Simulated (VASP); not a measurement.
# AcSe (Fm-3m) in VASP: further runs

AcSe is run at these levels: PBEsol, PBEsol+D3(BJ); tasks: single point.

All numbers are computed with VASP 6.6.1; they aren't measurements. Logs are shortened: lines on timing, memory, paths and dates and some standing lists are left out, and cuts for length are marked.

### Step 1. The cell of the first run

It takes space group Fm-3m (No. 225, cubic). Conventional cell: a = 6.732 Å, b = 6.732 Å, c = 6.732 Å, α = 90.00°, β = 90.00°, γ = 90.00°. Ac (site symmetry m-3m) has 6 Se at 3.37 Å within 4.4 Å. Se (site symmetry m-3m) has 6 Ac at 3.37 Å within 4.4 Å.

### Step 2. Single point, PBEsol

The input, INCAR:

```
PREC = Accurate ; ENCUT = 500
EDIFF = 1E-6 ; ISMEAR = 0
SIGMA = 0.05 ; LREAL = False
LASPH = True ; NELM = 200
ALGO = Normal ; ISIF = 2
LWAVE = False ; LCHARG = True
GGA = PS ; LELF = True
LVHAR = True ; NBANDS = 16
GGA_COMPAT = False ; LMAXMIX = 6
```

The input, KPOINTS:

```
Automatic mesh
0
Gamma
  6 6 6
```

The input, POSCAR:

```
AcSe
1.0
    0.0000000000      3.3658778445      3.3658778445
    3.3658778445      0.0000000000      3.3658778445
    3.3658778445      3.3658778445      0.0000000000
Ac Se
1 1
Direct
    0.5000000000      0.5000000000      0.5000000000
    0.0000000000      0.0000000000      0.0000000000
```

Potentials or basis: VASP PAW PBE potentials, release 64 (Ac, Se).

Launch:

```
cat potpaw_PBE.64/Ac/POTCAR potpaw_PBE.64/Se/POTCAR > POTCAR
mpirun -np 1 vasp_std > vasp.out
```

OUTCAR:

```text
PREC = Accurate
   ENCUT = 500
   EDIFF = 1E-6
   ISMEAR = 0
   LREAL = False
   LASPH = True
   NELM = 200
   ISIF = 2
   GGA = PS

 ion  position               nearest neighbor table
   1  0.500  0.500  0.500-
   2  0.000  0.000  0.000-

  LATTYP: Found a face centered cubic cell.
 ALAT       =     6.7317556890

  Lattice vectors:

 A1 = (   0.0000000000,   3.3658778445,   3.3658778445)
 A2 = (   3.3658778445,   0.0000000000,   3.3658778445)
 A3 = (   3.3658778445,   3.3658778445,   0.0000000000)

Analysis of symmetry for initial positions (statically):
=====================================================================
 Subroutine PRICEL returns:
 Original cell was already a primitive cell.

 Routine SETGRP: Setting up the symmetry group for a
 face centered cubic supercell.

 Subroutine GETGRP returns: Found 48 space group operations
 (whereof 48 operations were pure point group operations)
 out of a pool of 48 trial point group operations.

The static configuration has the point symmetry O_h .

Analysis of symmetry for dynamics (positions and initial velocities):
=====================================================================
 Subroutine PRICEL returns:
 Original cell was already a primitive cell.

 Routine SETGRP: Setting up the symmetry group for a
 face centered cubic supercell.

 Subroutine GETGRP returns: Found 48 space group operations
 (whereof 48 operations were pure point group operations)
 out of a pool of 48 trial point group operations.

The dynamic configuration has the point symmetry O_h .

 Subroutine INISYM returns: Found 48 space group operations
 (whereof 48 operations are pure point group operations),
 and found     1 'primitive' translations

----------------------------------------------------------------------------------------

                                     Primitive cell

  volume of cell :      76.2650

  direct lattice vectors                    reciprocal lattice vectors
     0.000000000  3.365877844  3.365877844    -0.148549657  0.148549657  0.148549657
     3.365877844  0.000000000  3.365877844     0.148549657 -0.148549657  0.148549657
     3.365877844  3.365877844  0.000000000     0.148549657  0.148549657 -0.148549657

  length of vectors
     4.760070097  4.760070097  4.760070097     0.257295554  0.257295554  0.257295554

  position of ions in fractional coordinates (direct lattice)
     0.500000000  0.500000000  0.500000000
     0.000000000  0.000000000  0.000000000

  ion indices of the primitive-cell ions
   primitive index   ion index
                 1           1
                 2           2

----------------------------------------------------------------------------------------

 KPOINTS: Automatic mesh

Automatic generation of k-mesh.
 Grid dimensions read from file:
 generate k-points for:    6    6    6

 Generating k-lattice:

  Cartesian coordinates                     Fractional coordinates (reciprocal lattice)
    -0.024758276  0.024758276  0.024758276     0.166666667  0.000000000  0.000000000
     0.024758276 -0.024758276  0.024758276     0.000000000  0.166666667  0.000000000
     0.024758276  0.024758276 -0.024758276     0.000000000  0.000000000  0.166666667

  Length of vectors
     0.042882592  0.042882592  0.042882592

  Shift w.r.t. Gamma in fractional coordinates (k-lattice)
     0.000000000  0.000000000  0.000000000

 Subroutine IBZKPT returns following result:
 ===========================================

 Found     16 irreducible k-points:

 Following reciprocal coordinates:
            Coordinates               Weight
  0.000000  0.000000  0.000000      1.000000
  0.166667  0.000000  0.000000      8.000000
  0.333333  0.000000  0.000000      8.000000
  0.500000  0.000000  0.000000      4.000000
  0.166667  0.166667  0.000000      6.000000
  0.333333  0.166667  0.000000     24.000000
[... 8 lines left out ...]
 -0.333333  0.333333  0.166667     24.000000
 -0.333333  0.500000  0.166667     12.000000
   k-points           NKPTS =     16   k-points in BZ     NKDIM =     16   number of bands    NBANDS=     16
   number of dos      NEDOS =    301   number of ions     NIONS =      2
   total plane-waves  NPLWV =  46656
   dimension x,y,z NGX =    36 NGY =   36 NGZ =   36
   dimension x,y,z NGXF=    72 NGYF=   72 NGZF=   72
   ions per type =               1   1
   NGX,Y,Z   is equivalent  to a cutoff of  12.57, 12.57, 12.57 a.u.
   NGXF,Y,Z  is equivalent  to a cutoff of  25.15, 25.15, 25.15 a.u.
 SYSTEM =  unknown system
   PREC   = accura    normal or accurate (medium, high low for compatibility)
   ISTART =      0    job   : 0-new  1-cont  2-samecut
   ICHARG =      2    charge: 1-file 2-atom 10-const
   ISPIN  =      1    spin polarized calculation?
   LNONCOLLINEAR =      F non collinear calculations
   LSORBIT =      F    spin-orbit coupling
   LASPH  =      T    aspherical Exc in radial PAW
   ENCUT  =  500.0 eV  36.75 Ry    6.06 a.u.   8.68  8.68  8.68*2*pi/ulx,y,z
   NELM   =    200;   NELMIN=  2; NELMDL= -5     # of ELM steps
   EDIFF  = 0.1E-05   stopping-criterion for ELM
   LREAL  =      F    real-space projection
   EDIFFG = 0.1E-04   stopping-criterion for IOM
   NSW    =      0    number of steps for IOM
   IBRION =     -1    ionic relax: 0-MD 1-quasi-New 2-CG
   NFREE  =      0    steps in history (QN), initial steepest desc. (CG)
   ISIF   =      2    stress and relaxation
   ISYM   =      2    0-nonsym 1-usesym 2-fastsym
   POTIM  = 0.5000    time-step for ionic-motion
   TEBEG  =    0.0;   TEEND  =   0.0 temperature during run
   PSTRESS=    0.0 pullay stress
   NELECT =      17.0000    total number of electrons
   NUPDOWN=      -1.0000    fix difference up-down
   EMIN   =  10.00;   EMAX   =-10.00  energy-range for DOS
   EFERMI =   0.00;   METHOD = LEGACY
   ISMEAR =     0;   SIGMA  =   0.05  broadening in eV -4-tet -1-fermi 0-gaus
   EFERMI_NEDOS =   21; number of points for ismear=-14 and -15
   IALGO  =     38    algorithm
   IMIX   =      4    mixing-type and parameters
     AMIX     =   0.40;   BMIX     =  1.00
     AMIX_MAG =   1.60;   BMIX_MAG =  1.00
  volume/ion in A,a.u.               =      38.13       257.33
  Fermi-wavevector in a.u.,A,eV,Ry     =   0.992619  1.875779 13.405731  0.985293
  Thomas-Fermi vector in A             =   2.124444
   LORBIT       =      0    0 simple, 1 ext, 2 COOP (PROOUT), +10 PAW based schemes
   GGA     = PS    functional components
   LHFCALC =     F    Hartree Fock is set to
   AEXX    =    0.0000 exact exchange contribution
   IVDW    =     0    specifies the selected vdW correction
   LEPSILON=     F    determine dielectric tensor
   LRPA    =     F    only Hartree local field effects (RPA)
 non-spin polarized calculation
 Gauss-broadening in eV      SIGMA  =   0.05
  energy-cutoff  :      500.00
  volume of cell :       76.26
 maximum number of plane-waves:      1964
   NGX = 17   NGY = 17   NGZ = 17

 number of electron      16.9999999 magnetization

 Free energy of the ion-electron system (eV)
  ---------------------------------------------------
  ext. energy  EPLUGINS =         0.00000000
  ---------------------------------------------------
  free energy    TOTEN  =       -11.61532156 eV

  energy without entropy =      -11.61296927  energy(sigma->0) =      -11.61414542

 E-fermi :   5.2315     XC(G=0):  -9.0717

 val. band max:        5.2295756398   @ k =   0.1667   0.0000   0.0000
 cond. band min:       5.5713034097   @ k =   0.0000   0.0000   0.0000
 fundamental gap:      0.3417277698
 Fermi energy:         5.2314569795

 k-point     1 :       0.0000    0.0000    0.0000
  band No.  band energies     occupation
      1     -31.2945      2.00000
      2     -10.8387      2.00000
      3     -10.8387      2.00000
      4     -10.8387      2.00000
      5      -8.4188      2.00000
      6       2.2940      2.00000
[... 8 lines left out ...]
     15       7.9027      0.00000
     16       9.7634      0.00000

 k-point     2 :       0.1667    0.0000    0.0000
  band No.  band energies     occupation
      1     -31.2924      2.00000
      2     -10.9896      2.00000
      3     -10.8448      2.00000
      4     -10.8448      2.00000
      5      -8.2207      2.00000
      6       1.4545      2.00000
[... 8 lines left out ...]
     15       8.4751      0.00000
     16       9.6633      0.00000

 k-point     3 :       0.3333    0.0000    0.0000
  band No.  band energies     occupation
      1     -31.2881      2.00000
      2     -11.2418      2.00000
      3     -10.8569      2.00000
      4     -10.8569      2.00000
      5      -7.8699      2.00000
      6       0.4982      2.00000
[... 8 lines left out ...]
     15       9.1383      0.00000
     16       9.1896      0.00000

 k-point     4 :       0.5000    0.0000    0.0000
  band No.  band energies     occupation
      1     -31.2859      2.00000
      2     -11.3512      2.00000
      3     -10.8629      2.00000
      4     -10.8629      2.00000
      5      -7.7089      2.00000
      6       0.1355      2.00000
[... 8 lines left out ...]
     15       9.3088      0.00000
     16       9.3088      0.00000
[... 172 lines left out ...]
 k-point    14 :       0.5000    0.3333    0.1667
  band No.  band energies     occupation
      1     -31.2853      2.00000
      2     -11.1722      2.00000
      3     -10.9570      2.00000
      4     -10.8994      2.00000
      5      -7.9794      2.00000
      6       0.8105      2.00000
[... 8 lines left out ...]
     15       9.2592      0.00000
     16       9.4184      0.00000

 k-point    15 :      -0.3333    0.3333    0.1667
  band No.  band energies     occupation
      1     -31.2838      2.00000
      2     -11.1728      2.00000
      3     -10.9874      2.00000
      4     -10.9270      2.00000
      5      -7.9628      2.00000
      6       0.8617      2.00000
[... 8 lines left out ...]
     15       9.4477      0.00000
     16       9.5043      0.00000

 k-point    16 :      -0.3333    0.5000    0.1667
  band No.  band energies     occupation
      1     -31.2831      2.00000
      2     -11.0674      2.00000
      3     -11.0112      2.00000
      4     -10.9871      2.00000
      5      -8.1018      2.00000
      6       1.3274      2.00000
[... 8 lines left out ...]
     15       8.9520      0.00000
     16       9.0559      0.00000

------------------------ aborting loop because EDIFF is reached ----------------------------------------

  FORCE on cell =-STRESS in cart. coord.  units (eV):
  Direction    XX          YY          ZZ          XY          YZ          ZX
  --------------------------------------------------------------------------------------
  -------------------------------------------------------------------------------------
  Total       -4.4095389     -4.4095389     -4.4095389     -0.0000000     -0.0000000      0.0000000
  in kB      -92.6357686    -92.6357686    -92.6357686     -0.0000000     -0.0000000      0.0000000
  external PRESSURE =     -92.6357686 kB  Pullay stress =       0.0000000 kB

 VOLUME and BASIS-vectors are now :
 -----------------------------------------------------------------------------
  energy-cutoff  :      500.00
  volume of cell :       76.26
      direct lattice vectors                 reciprocal lattice vectors
     0.000000000  3.365877844  3.365877844    -0.148549657  0.148549657  0.148549657
     3.365877844  0.000000000  3.365877844     0.148549657 -0.148549657  0.148549657
     3.365877844  3.365877844  0.000000000     0.148549657  0.148549657 -0.148549657

 POSITION                                       TOTAL-FORCE (eV/Angst)
 -----------------------------------------------------------------------------------
      3.36588      3.36588      3.36588        -0.000000      0.000000      0.000000
      0.00000      0.00000      0.00000         0.000000     -0.000000     -0.000000
 -----------------------------------------------------------------------------------
    total drift:                                0.000000      0.000000      0.000000

  FREE ENERGIE OF THE ION-ELECTRON SYSTEM (eV)
  ---------------------------------------------------
  free  energy   TOTEN  =       -11.6153215648 eV

  energy  without entropy=      -11.6129692703  energy(sigma->0) =      -11.61414542
```

Run time: 13 s. Hardware: 1 thread of Intel Xeon 6975P-C (Granite Rapids), shared host; peak memory 0.21 GiB.

Results:

* Free energy: -11.6153 eV
* Pressure: -9.3 GPa
* Band gap on the k mesh: zero (an odd number of electrons rules out a gap without spin polarisation)

Levels at points of the mesh, in eV from the Fermi level:
```csv
k point,band 6,band 7,band 8,band 9,band 10,band 11,band 12,band 13
"(0.00, 0.00, 0.00)",-2.94,-2.94,-2.94,-0.96,0.34,0.34,0.34,1.16
"(0.50, 0.00, 0.00)",-5.10,-3.92,-3.92,1.44,2.03,2.50,2.50,3.09
"(0.50, 0.50, 0.00)",-3.62,-3.13,-3.13,-1.24,1.40,2.22,3.04,3.26
```

Caveat: the cell stands under tension; the PAW data sets were made with another functional, which shifts forces and pressure a little; spin-orbit coupling is left out, which moves the levels of the heavy elements; an odd number of electrons without spin polarisation forces a metal; a magnetic or distorted state may lie lower.

### Step 3. Single point, PBEsol (29.04 Å³/atom)

This run uses another cell than the first one, of 29.04 Å³/atom.

The input, INCAR:

```
ALGO = Normal
EDIFF = 1E-6
ENCUT = 500
GGA = PS
GGA_COMPAT = False
ISIF = 2
ISMEAR = 0
LASPH = True
LCHARG = False
LMAXMIX = 6
LREAL = False
LWAVE = False
NBANDS = 16
NELM = 200
PREC = Accurate
SIGMA = 0.05
```

The input, KPOINTS:

```
k-points
0
Gamma
  8 8 8
```

The input, POSCAR:

```
AcSe
1.0
    0.0000000000      3.0736550820      3.0736550820
    3.0736550820      0.0000000000      3.0736550820
    3.0736550820      3.0736550820      0.0000000000
Ac Se
1 1
Direct
    0.5000000000      0.5000000000      0.5000000000
    0.0000000000      0.0000000000      0.0000000000
```

Potentials or basis: VASP PAW PBE potentials, release 64 (Ac, Se).

Launch:

```
cat potpaw_PBE.64/Ac/POTCAR potpaw_PBE.64/Se/POTCAR > POTCAR
mpirun -np 1 vasp_std > vasp.out
```

Wall time 12 s (1 thread of Intel Xeon 6975P-C (Granite Rapids), shared host); peak memory 0.2 GiB.

The run converged. Its results:

* Free energy: -12.1388 eV
* Pressure: 3.2 GPa
* Band gap on the k mesh: zero (an odd number of electrons rules out a gap without spin polarisation)

Levels at points of the mesh, in eV from the Fermi level:
| k point | band 5 | band 6 | band 7 | band 8 | band 9 | band 10 | band 11 | band 12 |
| --- | --- | --- | --- | --- | --- | --- | --- | --- |
| (0.00, 0.00, 0.00) | -14.38 | -3.21 | -3.21 | -3.21 | 0.15 | 0.17 | 0.17 | 0.17 |
| (0.50, 0.00, 0.00) | -12.39 | -6.02 | -4.68 | -4.68 | 1.67 | 2.86 | 3.32 | 3.32 |
| (0.50, 0.50, 0.00) | -14.18 | -3.39 | -3.16 | -3.16 | -1.95 | 2.87 | 2.88 | 3.80 |

Caveat: the cell stands under pressure; the PAW data sets were made with another functional, which shifts forces and pressure a little; spin-orbit coupling is left out, which moves the levels of the heavy elements; an odd number of electrons without spin polarisation forces a metal; a magnetic or distorted state may lie lower.

### Step 4. Single point, PBEsol (29.64 Å³/atom)

This run uses another cell than the first one, of 29.64 Å³/atom.

The input, INCAR:

```
  ALGO = Normal
  EDIFF = 1E-6
  ENCUT = 500
  GGA = PS
  GGA_COMPAT = False
  ISIF = 2
  ISMEAR = 0
  LASPH = True
  LCHARG = False
  LMAXMIX = 6
  LREAL = False
  LWAVE = False
  NBANDS = 16
  NELM = 200
  PREC = Accurate
  SIGMA = 0.05
```

KPOINTS is that of step 3.

The input, POSCAR:

```
AcSe
1.0
    0.0000000000      3.0948533731      3.0948533731
    3.0948533731      0.0000000000      3.0948533731
    3.0948533731      3.0948533731      0.0000000000
Ac Se
1 1
Direct
    0.5000000000      0.5000000000      0.5000000000
    0.0000000000      0.0000000000      0.0000000000
```

Potentials or basis: VASP PAW PBE potentials, release 64 (Ac, Se).

Launch:

```
cat potpaw_PBE.64/Ac/POTCAR potpaw_PBE.64/Se/POTCAR > POTCAR
mpirun -np 1 vasp_std > vasp.out
```

OUTCAR:

```text
EDIFF = 1E-6
   ENCUT = 500
   GGA = PS
   ISIF = 2
   ISMEAR = 0
   LASPH = True
   LREAL = False
   NELM = 200
   PREC = Accurate

 ion  position               nearest neighbor table
   1  0.500  0.500  0.500-   2 3.09   2 3.09   2 3.09   2 3.09   2 3.09   2 3.09
   2  0.000  0.000  0.000-   1 3.09   1 3.09   1 3.09   1 3.09   1 3.09   1 3.09

  LATTYP: Found a face centered cubic cell.
 ALAT       =     6.1897067462

  Lattice vectors:

 A1 = (   0.0000000000,   3.0948533731,   3.0948533731)
[... 642 lines left out ...]
------------------------ aborting loop because EDIFF is reached ----------------------------------------

  FORCE on cell =-STRESS in cart. coord.  units (eV):
  Direction    XX          YY          ZZ          XY          YZ          ZX
  --------------------------------------------------------------------------------------
  -------------------------------------------------------------------------------------
  Total        0.5653576      0.5653576      0.5653576      0.0000000      0.0000000     -0.0000000
  in kB       15.2786015     15.2786015     15.2786015      0.0000000      0.0000000     -0.0000000
  external PRESSURE =      15.2786015 kB  Pullay stress =       0.0000000 kB

 VOLUME and BASIS-vectors are now :
 -----------------------------------------------------------------------------
  energy-cutoff  :      500.00
  volume of cell :       59.29
      direct lattice vectors                 reciprocal lattice vectors
     0.000000000  3.094853373  3.094853373    -0.161558542  0.161558542  0.161558542
     3.094853373  0.000000000  3.094853373     0.161558542 -0.161558542  0.161558542
     3.094853373  3.094853373  0.000000000     0.161558542  0.161558542 -0.161558542

 POSITION                                       TOTAL-FORCE (eV/Angst)
 -----------------------------------------------------------------------------------
      3.09485      3.09485      3.09485         0.000000      0.000000      0.000000
      0.00000      0.00000      0.00000        -0.000000     -0.000000     -0.000000
 -----------------------------------------------------------------------------------
    total drift:                                0.000000     -0.000000     -0.000000

  FREE ENERGIE OF THE ION-ELECTRON SYSTEM (eV)
  ---------------------------------------------------
  free  energy   TOTEN  =       -12.1566750990 eV

  energy  without entropy=      -12.1547196494  energy(sigma->0) =      -12.15569737
```

stdout:

```text
POSCAR found type information on POSCAR AcSe
 POSCAR found :  2 types and       2 ions
 scaLAPACK will be used
 -----------------------------------------------------------------------------
|                                                                             |
|                                                                             |
|     You enforced a specific xc type in the INCAR file but a different       |
|     I HOPE YOU KNOW WHAT YOU ARE DOING!                                     |
|                                                                             |
 -----------------------------------------------------------------------------

 LDA part: xc-table for (Slater+PW92), standard interpolation
 POSCAR, INCAR and KPOINTS ok, starting setup
 FFT: planning ... GRIDC
 FFT: planning ... GRID_SOFT
 FFT: planning ... GRID
 WAVECAR not read
 entering main loop
```

Wall time 12 s (1 thread of Intel Xeon 6975P-C (Granite Rapids), shared host); peak memory 0.2 GiB.

Results:

| Item | Value |
| --- | --- |
| Free energy | -12.1567 eV |
| Pressure | 1.5 GPa |
| Band gap on the k mesh | zero (an odd number of electrons rules out a gap without spin polarisation) |

Caveat: the PAW data sets were made with another functional, which shifts forces and pressure a little; spin-orbit coupling is left out, which moves the levels of the heavy elements; an odd number of electrons without spin polarisation forces a metal; a magnetic or distorted state may lie lower.

[end of part 1 of 2]

The gap in the log of VASP goes by the Fermi energy; the results here count the filled bands.